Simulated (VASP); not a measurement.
# GaAs (F-43m) in VASP: notebook, part 2 of 2

VASP 6.6.1.

## 3. Vibrations by perturbation theory, PBE

INCAR

```
  PREC = Accurate
  ENCUT = 500
  EDIFF = 1E-8
  ISMEAR = -1
  SIGMA = 0.1
  LREAL = F
  LASPH = T
  NELM = 120
  ALGO = Normal
  ISIF = 2
  LWAVE = F
  LCHARG = F
  GGA = PE
  NBANDS = 16
  IBRION = 8
  NSW = 1
  GGA_COMPAT = F
```

KPOINTS

```
regular mesh
0
Gamma
  7 7 7
```

POSCAR

```
GaAs
1.0
    0.0000000000      2.8750910000      2.8750910000
    2.8750910000      0.0000000000      2.8750910000
    2.8750910000      2.8750910000      0.0000000000
Ga As
1 1
Direct
    0.0000000000      0.0000000000      0.0000000000
    0.2500000000      0.2500000000      0.2500000000
```

Potentials or basis: VASP PAW PBE potentials, release 64 (Ga_d, As).

Command:

```bash
cat potpaw_PBE.64/Ga_d/POTCAR potpaw_PBE.64/As/POTCAR > POTCAR
mpirun -np 1 vasp_std > vasp.out
```

OUTCAR:

```text
PREC = Accurate
   ENCUT = 500
   EDIFF = 1E-8
   ISMEAR = -1
   LREAL = F
   LASPH = T
   NELM = 120
   ISIF = 2
   GGA = PE
   IBRION = 8
   NSW = 1

 ion  position               nearest neighbor table
   1  0.000  0.000  0.000-   2 2.49   2 2.49   2 2.49   2 2.49
   2  0.250  0.250  0.250-   1 2.49   1 2.49   1 2.49   1 2.49

  LATTYP: Found a face centered cubic cell.
 ALAT       =     5.7501820000

  Lattice vectors:

 A1 = (   0.0000000000,   2.8750910000,   2.8750910000)
 A2 = (   2.8750910000,   0.0000000000,   2.8750910000)
 A3 = (   2.8750910000,   2.8750910000,   0.0000000000)

Analysis of symmetry for initial positions (statically):
=====================================================================
 Subroutine PRICEL returns:
 Original cell was already a primitive cell.

 Routine SETGRP: Setting up the symmetry group for a
 face centered cubic supercell.

 Subroutine GETGRP returns: Found 24 space group operations
 (whereof 24 operations were pure point group operations)
 out of a pool of 48 trial point group operations.

The static configuration has the point symmetry T_d .

Analysis of symmetry for dynamics (positions and initial velocities):
=====================================================================
 Subroutine PRICEL returns:
 Original cell was already a primitive cell.

 Routine SETGRP: Setting up the symmetry group for a
 face centered cubic supercell.

 Subroutine GETGRP returns: Found 24 space group operations
 (whereof 24 operations were pure point group operations)
 out of a pool of 48 trial point group operations.

The dynamic configuration has the point symmetry T_d .

 Subroutine INISYM returns: Found 24 space group operations
 (whereof 24 operations are pure point group operations),
 and found     1 'primitive' translations

----------------------------------------------------------------------------------------

                                     Primitive cell

  volume of cell :      47.5319

  direct lattice vectors                    reciprocal lattice vectors
     0.000000000  2.875091000  2.875091000    -0.173907539  0.173907539  0.173907539
     2.875091000  0.000000000  2.875091000     0.173907539 -0.173907539  0.173907539
     2.875091000  2.875091000  0.000000000     0.173907539  0.173907539 -0.173907539

  length of vectors
     4.065992685  4.065992685  4.065992685     0.301216693  0.301216693  0.301216693

  position of ions in fractional coordinates (direct lattice)
     0.000000000  0.000000000  0.000000000
     0.250000000  0.250000000  0.250000000

  ion indices of the primitive-cell ions
   primitive index   ion index
                 1           1
                 2           2

[... 119 lines left out ...]
 cond. band min:       4.3718766009   @ k =   0.4286   0.0000   0.0000
 fundamental gap:      0.7566625084
 Fermi energy:         3.6587146549

 k-point     1 :       0.0000    0.0000    0.0000
  band No.  band energies     occupation
      1     -11.2555      2.00000
      2     -11.2555      2.00000
      3     -11.2555      2.00000
      4     -11.1881      2.00000
      5     -11.1881      2.00000
      6      -8.9017      2.00000
[... 359 lines left out ...]
      5     -11.1844      2.00000
      6      -6.6389      2.00000
[... 8 lines left out ...]
     15      14.6310      0.00000
     16      16.7476      0.00000

------------------------ aborting loop because EDIFF is reached ----------------------------------------

  FORCE on cell =-STRESS in cart. coord.  units (eV):
  Direction    XX          YY          ZZ          XY          YZ          ZX
  --------------------------------------------------------------------------------------
  -------------------------------------------------------------------------------------
  Total        0.0173822      0.0173822      0.0173822     -0.0000000      0.0000000      0.0000000
  in kB        0.5859089      0.5859089      0.5859089     -0.0000000      0.0000000      0.0000000
  external PRESSURE =       0.5859089 kB  Pullay stress =       0.0000000 kB

 VOLUME and BASIS-vectors are now :
 -----------------------------------------------------------------------------
  energy-cutoff  :      500.00
  volume of cell :       47.53
      direct lattice vectors                 reciprocal lattice vectors
     0.000000000  2.875091000  2.875091000    -0.173907539  0.173907539  0.173907539
     2.875091000  0.000000000  2.875091000     0.173907539 -0.173907539  0.173907539
     2.875091000  2.875091000  0.000000000     0.173907539  0.173907539 -0.173907539

 POSITION                                       TOTAL-FORCE (eV/Angst)
 -----------------------------------------------------------------------------------
      0.00000      0.00000      0.00000        -0.000000     -0.000000     -0.000000
      1.43755      1.43755      1.43755         0.000000      0.000000      0.000000
 -----------------------------------------------------------------------------------
    total drift:                                0.000000      0.000000      0.000000

  FREE ENERGIE OF THE ION-ELECTRON SYSTEM (eV)
  ---------------------------------------------------
  free  energy   TOTEN  =        -8.2660997289 eV

  energy  without entropy=       -8.2642513925  energy(sigma->0) =       -8.26517556

[... ionic steps 2 to 3 ...]

--------------------------------------- Ionic step        4  -------------------------------------------

------------------------ aborting loop because EDIFF is reached ----------------------------------------

[... ionic steps 5 to 6 ...]

--------------------------------------- Ionic step        7  -------------------------------------------

 Free energy of the ion-electron system (eV)
  ---------------------------------------------------
  ---------------------------------------------------
  free energy    TOTEN  =        -0.04381562 eV

  energy without entropy =       -0.04381562

------------------------ aborting loop because EDIFF is reached ----------------------------------------

 INTERNAL STRAIN TENSOR  FOR ION    2  DIRECTION 1   (eV/Angst):
 -----------------------------------------------------------------------------
     0.00660  0.00000  0.00000
     0.00000 -0.00130 -5.98116
     0.00000 -5.98116 -0.00130

 INTERNAL STRAIN TENSOR FOR ION    2 for displacements in x,y,z  (eV/Angst):
          X           Y           Z          XY          YZ          ZX
  --------------------------------------------------------------------------------
  x     0.00000    -0.00000    -0.00000     0.00000    -5.98116     0.00000
  y    -0.00000     0.00000    -0.00000     0.00000     0.00000    -5.98116
  z    -0.00000    -0.00000     0.00000    -5.98116     0.00000     0.00000

 SECOND DERIVATIVES (NOT SYMMETRIZED)
 ------------------------------------
               1X          1Y          1Z          2X          2Y          2Z
  1X    -8.264684    0.000000    0.000000    8.264684    0.000000    0.000000
  1Y     0.000000   -8.264684    0.000000    0.000000    8.264684    0.000000
  1Z     0.000000    0.000000   -8.264684    0.000000    0.000000    8.264684
  2X     8.308302    0.000000    0.000000   -8.308302    0.000000    0.000000
  2Y     0.000000    8.308302    0.000000    0.000000   -8.308302    0.000000
  2Z     0.000000    0.000000    8.308302    0.000000    0.000000   -8.308302

 Eigenvectors and eigenvalues of the dynamical matrix
 ----------------------------------------------------

   1 f  =    7.488157 THz    47.049477 2PiTHz  249.778026 cm-1    30.968514 meV
             X         Y         Z           dx          dy          dz
      0.000000  0.000000  0.000000    -0.718789    0.000000    0.000000
      1.437545  1.437545  1.437545     0.695229    0.000000    0.000000
[... 21 lines left out ...]
   6 f/i=    0.009849 THz     0.061880 2PiTHz    0.328512 cm-1     0.040730 meV
             X         Y         Z           dx          dy          dz
      0.000000  0.000000  0.000000     0.000000    0.022794    0.694855
      1.437545  1.437545  1.437545     0.000000    0.023566    0.718402

--------------------------------------------------------------------------------------------------------

 ELASTIC MODULI CONTR FROM IONIC RELAXATION (kBar)
 Direction    XX          YY          ZZ          XY          YZ          ZX
 --------------------------------------------------------------------------------
 XX          -0.0000      0.0000     -0.0000     -0.0000      0.0000     -0.0000
 YY           0.0000     -0.0000      0.0000     -0.0000     -0.0000      0.0000
 ZZ          -0.0000      0.0000     -0.0000      0.0000     -0.0000     -0.0000
 XY          -0.0000     -0.0000      0.0000   -143.8752      0.0000      0.0000
 YZ           0.0000     -0.0000     -0.0000      0.0000   -143.8752      0.0000
 ZX          -0.0000      0.0000     -0.0000      0.0000      0.0000   -143.8752
 --------------------------------------------------------------------------------
```

OSZICAR:

```text
N       E                     dE             d eps       ncg     rms          rms(c)
DAV:   1     0.840286798719E+02    0.84029E+02   -0.88000E+03   656   0.146E+03
[... 40 lines left out ...]
RMM:   5    -0.438273332700E-01   -0.12456E-04    0.35684E-07  4271   0.133E-02    0.228E-03
RMM:   6    -0.438162937234E-01    0.11040E-04   -0.97469E-07  4020   0.480E-03    0.474E-04
RMM:   7    -0.438160326236E-01    0.26110E-06   -0.13598E-07  4210   0.169E-03    0.170E-04
RMM:   8    -0.438157123681E-01    0.32026E-06   -0.21122E-08  4103   0.714E-04    0.510E-05
RMM:   9    -0.438156958040E-01    0.16564E-07    0.31423E-08  4136   0.267E-04    0.758E-06
RMM:  10    -0.438156208924E-01    0.74912E-07   -0.34831E-09  4207   0.920E-05    0.440E-06
RMM:  11    -0.438156244825E-01   -0.35900E-08   -0.50011E-10  4029   0.372E-05    0.161E-06
 Linear response finished
```

Wall time 3.5 min (1 thread of Intel Xeon 8481C, shared host); peak memory 0.27 GiB.

Results:

```yaml
Highest_phonon_frequency_at_Γ_LO-TO_splitting_left_out: 250 cm⁻¹
```

Phonon frequencies in cm⁻¹ (negative: imaginary):
| q point | frequencies |
| --- | --- |
| (0.000, 0.000, 0.000) | 0 0 0 250 250 250 |

## 4. Vibrations by perturbation theory, PBE

INCAR

```
SYSTEM = GaAs
ALGO     = Normal         ! electronic algorithm
EDIFF    = 1E-8           ! SCF threshold, eV
ENCUT    = 500            ! plane-wave cutoff, eV
GGA      = PE             ! functional
GGA_COMPAT= .FALSE.      
IBRION   = 8              ! ionic algorithm
ISIF     = 2              ! what is computed and relaxed
ISMEAR   = -1             ! smearing method
LASPH    = .TRUE.         ! aspherical terms in the spheres
LCHARG   = .FALSE.        ! write CHGCAR
LREAL    = .FALSE.        ! projectors in reciprocal space
LWAVE    = .FALSE.        ! write WAVECAR
NELM     = 120            ! most SCF steps
NSW      = 1              ! ionic steps
PREC     = Accurate       ! precision mode
SIGMA    = 0.1            ! smearing width, eV
```

KPOINTS

```
k-points
0
G
  7 7 7
  0 0 0
```

POSCAR is that of step 3.

Potentials or basis: VASP PAW PBE potentials, release 64 (Ga_d, As).

Command:

```bash
cat potpaw_PBE.64/Ga_d/POTCAR potpaw_PBE.64/As/POTCAR > POTCAR
mpirun -np 1 vasp_std > vasp.out
```

OUTCAR:

```text
SYSTEM = GaAs
   EDIFF = 1E-8
   ENCUT = 500
   GGA = PE
   IBRION = 8
   ISIF = 2
   ISMEAR = -1
   LASPH = .TRUE.
   LREAL = .FALSE.
   NELM = 120
   NSW = 1
   PREC = Accurate

 ion  position               nearest neighbor table
   1  0.000  0.000  0.000-   2 2.49   2 2.49   2 2.49   2 2.49
   2  0.250  0.250  0.250-   1 2.49   1 2.49   1 2.49   1 2.49

  LATTYP: Found a face centered cubic cell.
 ALAT       =     5.7501820000

  Lattice vectors:
[... 568 lines left out ...]
 ------------------------------------
               1X          1Y          1Z          2X          2Y          2Z
  1X    -8.264136    0.000000    0.000000    8.264136    0.000000    0.000000
  1Y     0.000000   -8.264136    0.000000    0.000000    8.264136    0.000000
  1Z     0.000000    0.000000   -8.264136    0.000000    0.000000    8.264136
  2X     8.308681    0.000000    0.000000   -8.308681    0.000000    0.000000
  2Y     0.000000    8.308681    0.000000    0.000000   -8.308681    0.000000
  2Z     0.000000    0.000000    8.308681    0.000000    0.000000   -8.308681

 Eigenvectors and eigenvalues of the dynamical matrix
 ----------------------------------------------------

   1 f  =    7.488112 THz    47.049193 2PiTHz  249.776519 cm-1    30.968328 meV
             X         Y         Z           dx          dy          dz
      0.000000  0.000000  0.000000     0.718769   -0.000000    0.000000
      1.437545  1.437545  1.437545    -0.695249    0.000000    0.000000
[... 21 lines left out ...]
   6 f/i=    0.010058 THz     0.063195 2PiTHz    0.335490 cm-1     0.041595 meV
             X         Y         Z           dx          dy          dz
      0.000000  0.000000  0.000000     0.154842   -0.532482   -0.419354
      1.437545  1.437545  1.437545     0.160081   -0.550496   -0.433541

--------------------------------------------------------------------------------------------------------

 ELASTIC MODULI CONTR FROM IONIC RELAXATION (kBar)
 Direction    XX          YY          ZZ          XY          YZ          ZX
 --------------------------------------------------------------------------------
 XX          -0.0000     -0.0000     -0.0000      0.0000      0.0000      0.0000
 YY          -0.0000     -0.0000     -0.0000      0.0000      0.0000      0.0000
 ZZ          -0.0000     -0.0000     -0.0000      0.0000      0.0000      0.0000
 XY           0.0000      0.0000      0.0000   -143.8716      0.0000      0.0000
 YZ           0.0000      0.0000      0.0000      0.0000   -143.8716      0.0000
 ZX           0.0000      0.0000      0.0000      0.0000      0.0000   -143.8716
 --------------------------------------------------------------------------------
```

stdout:

```text
POSCAR found type information on POSCAR GaAs
 POSCAR found :  2 types and       2 ions
 scaLAPACK will be used
 LDA part: xc-table for (Slater+PW92), standard interpolation
 POSCAR, INCAR and KPOINTS ok, starting setup
 FFT: planning ... GRIDC
 FFT: planning ... GRID_SOFT
 FFT: planning ... GRID
 WAVECAR not read
 entering main loop
 Linear response reoptimize wavefunctions to high precision
 Linear response DOF=           2
 Linear response progress:
 first order change of Fermi-energy  -0.25285E-04
 force on displaced ion       1 direction 1 :  -8.264   0.000   0.000
 Linear response progress:
 first order change of Fermi-energy   0.33267E-03
 force on displaced ion       2 direction 1 :  -8.309  -0.000  -0.000
 Linear response finished
```

Run time: 2.8 min. Hardware: 1 thread of Intel Xeon 8481C, shared host; peak memory 0.26 GiB.

What came out:

| Property | Result |
| --- | --- |
| Highest phonon frequency at Γ, LO-TO splitting left out | 250 cm⁻¹ |

Phonon frequencies in cm⁻¹ (negative: imaginary):
```csv
q point,frequencies
"(0.000, 0.000, 0.000)",0 0 0 250 250 250
```
